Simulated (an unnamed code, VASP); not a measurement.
One calculation of Na, two programs

```
CELL_PARAMETERS angstrom
3.67283 0.00000 0.00000
-1.83641 3.18076 0.00000
0.00000 0.00000 6.46170
ATOMIC_POSITIONS crystal
Na 0.33333 0.66667 0.25000
Na 0.66667 0.33333 0.75000
```

Change from the starting cell: strain -0.025 along x and y, +0.050 along z, atoms carried along.

Alike in both runs: task single point; functional r2SCAN; k mesh 12 × 12 × 8; occupations gaussian, width 0.15 eV; no spin polarisation.

```csv
,VASP,unnamed code
version,VASP 6.6.1,unnamed code
potentials or method,"VASP PAW PBE potentials, release 64 (Na_pv)","scalar-relativistic, plane waves, PAW"
plane-wave cutoff (eV),520,500
valence electrons in the cell,14,18
```

VASP gave:

* gap on the k mesh at the Fermi level (eV): none
* pressure (GPa): 0.0
* traceless stress, the component that is largest in VASP (GPa): -0.80

Task: Which values does the unnamed code return?

Result: gap on the k mesh at the Fermi level (eV): none; pressure (GPa): 0.0; traceless stress, the component that is largest in VASP (GPa): -0.76.

VASP's potentials were made for PBE, not for r2SCAN. A gap of «none» marks a metal or a gap that the smearing closes. With one functional, cell and mesh, what is left measures potentials, basis and numerics. VASP's potentials hold 14 valence electrons a cell and the unnamed code's 18, so a difference there can come from the potentials and not from the codes.

Time and hardware:

- unnamed code: 9.4 s of wall time on 1 thread of an Arm Neoverse V1, started by `dft run input.yaml --threads 1 --pin off --max-ram 2560MiB --backend cpu --events-out ev --progress --plain --runs-dir out`.

Each time is that of a single run on a shared host, so it is rough. A time includes anything else that the run computed. The unnamed code was a development build.
